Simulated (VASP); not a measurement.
Input of a VASP 6.6.1 run:

File INCAR:

```
SYSTEM = Th8Sb15
ALGO = Normal ; EDIFF = 1E-6
ENCUT = 520 ; GGA = PS
ISIF = 2 ; ISMEAR = 0
LASPH = .TRUE. ; LCHARG = .TRUE.
LELF = .TRUE. ; LREAL = Auto
LVHAR = .TRUE. ; LWAVE = .FALSE.
NBANDS = 102 ; NELM = 100
PREC = Accurate ; SIGMA = 0.05
```

Contents of KPOINTS:

```
k-points
0
G
  2 2 2
  0 0 0
```

Contents of POSCAR:

```
Th8Sb15
1.0
    8.7358236120      0.0000000000      0.0000000000
    0.0000000000      8.7358236120      0.0000000000
    0.0000000000      0.0000000000      8.9977468112
Th Sb
8 15
Direct
    0.2476848316     -0.0005862069      0.2722704974
    0.0087059908      0.2565825616      0.7130378454
    0.2484498424      0.4971902127      0.2731910612
    0.0005862069      0.7523152128      0.7277294124
    0.7434174828     -0.0087059908      0.2869621756
    0.4983585055      0.2502820681      0.7265922388
    0.7497178619      0.5016415389      0.2734077822
    0.5028098317      0.7515502020      0.7268089598
    0.2510143402     -0.0021764405      0.6356242424
   -0.0033371782      0.2481237141      0.3559882343
   -0.0655274220      0.0655274220      0.0000000000
    0.2468109586      0.2480273293     -0.0002162764
    0.2544255812      0.5042425529      0.6352705983
    0.0021764405      0.7489857042      0.3643756675
   -0.0045989940      0.4916493499     -0.0025404138
    0.2475015632      0.7524984812      0.0000000000
    0.7518763304      0.0033371782      0.6440117867
    0.5017251028      0.2509461154      0.3637401750
    0.5083505800      0.0045989940      0.0025404138
    0.7490538146      0.4982749416      0.6362598460
    0.4957573770      0.7455744632      0.3647293116
    0.5054056945      0.4945943499      0.0000000000
    0.7519727151      0.7531890858      0.0002162764
```

Potentials or basis: VASP PAW PBE potentials, release 64 (Th, Sb).

Run with:

```bash
$ cat potpaw_PBE.64/Th/POTCAR potpaw_PBE.64/Sb/POTCAR > POTCAR
$ mpirun -np 1 vasp_std > vasp.out
```

(1) Estimate the band gap on the k mesh.

(2) Estimate the largest force.

Results:

(1) zero (an odd number of electrons rules out a gap without spin polarisation).

(2) 0.535 eV/Å.

Caveat: the cell differs from its parent crystal (atoms taken out); the PAW data sets were made with another functional, which shifts forces and pressure a little; spin-orbit coupling is left out, which moves the levels of the heavy elements; an odd number of electrons without spin polarisation forces a metal; a magnetic or distorted state may lie lower.

The PBEsol single point behind this (23 atoms in its input) took 10 min of wall time on one MPI rank of Intel Xeon 6975P-C (Granite Rapids). The host was shared with other jobs.
